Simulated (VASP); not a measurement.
Runs of VASP 6.6.1 on ZnSe. The structure is that of space group F-43m (No. 216), or close to it. The cells are those of the table. 

```csv
level,spin,cell,k mesh,smearing,screening parameter,gap on the mesh (eV),pressure (GPa)
PBE0,off,"a = 4.006 Å, angles 60.0°, 2 atoms",6 × 6 × 6,gaussian 0.01 eV,-,(b),(a)
HSE06,off,"a = 4.031 Å, angles 60.0°, 2 atoms",6 × 6 × 6,fermi-dirac 0.02 eV,0.2079 1/Å,2.32,0.0
HSE06,off,"a = 4.006 Å, angles 60.0°, 2 atoms",6 × 6 × 6,gaussian 0.01 eV,0.2079 1/Å,2.41,1.2
HSE06,"non-collinear, zero start, SOC","a = 4.006 Å, angles 60.0°, 2 atoms",4 × 4 × 4,gaussian 0.01 eV,0.2079 1/Å,-,1.5
```

Alike in all rows: task single point; potentials or basis VASP PAW PBE potentials, release 64 (Zn, Se); cutoff (eV) 520.

Question: Estimate the missing entries.

Answer: (a) 1.0; (b) 3.06.

Caveats: some runs use coarse meshes; the PAW data sets were made with another functional, which shifts forces and pressure a little.

A k mesh can miss the band edges, and rows without SOC leave out spin-orbit coupling on Se.

Run times: 4 timed runs behind this (inputs of 2 atoms) took 20 to 62 min of wall time each, on one MPI rank of Intel Xeon 6975P-C (Granite Rapids) or Intel Xeon Platinum 8488C (Sapphire Rapids). The hosts were shared, so the times are rough.
